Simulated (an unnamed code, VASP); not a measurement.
BN in VASP and in the unnamed code

```
B N
1.0
     0.00000    1.78991    1.78991
     1.78991    0.00000    1.78991
     1.78991    1.78991    0.00000
B N
1 1
Direct
  0.00000 0.00000 0.00000
  0.25000 0.25000 0.25000
```

Alike in both runs: functional LDA; k mesh 12 × 12 × 12; occupations gaussian, width 0.02 eV; no spin polarisation.

The unnamed code relaxed the structure, and its values are those at the end. VASP's run is a single point on that final structure, the one shown.

|  | VASP | unnamed code |
| --- | --- | --- |
| version | VASP 6.6.1 | unnamed code |
| potentials or method | VASP PAW LDA potentials, release 64 (B, N), cutoff 600 eV | scalar-relativistic, plane waves, PAW |
| valence electrons in the cell | 8 | 8 |

The unnamed code gave:

* gap on the k mesh at the Fermi level (eV): 4.39
* least direct gap on the mesh (eV): 8.83
* pressure (GPa): 0.0

**Question.** Which values does VASP return?

**Answer.** gap on the k mesh at the Fermi level (eV): 4.38; least direct gap on the mesh (eV): 8.82; pressure (GPa): 1.0.

LDA's correlation is that of Perdew and Zunger in VASP and of Perdew and Wang (1992) in the unnamed code.

How long it took:

|  | VASP | unnamed code |
| --- | --- | --- |
| wall time | not given | 0.62 s |
| run on | 1 core | 4 threads |
| processor | Intel Xeon Platinum 8481C (Sapphire Rapids) | AMD EPYC 9R45 (Zen 5) |
| launch command | `mpirun -np 1 vasp_std > vasp.out` | `dft run input.yaml --threads 4 --pin off --max-ram 12288MiB --backend cpu --events-out ev --progress --plain --runs-dir out` |

Each run was timed once on a host shared with other jobs, which can slow it. The unnamed code's time covers its whole relaxation, of 4 steps. The unnamed code was a development build. These times show the scale of the cost.
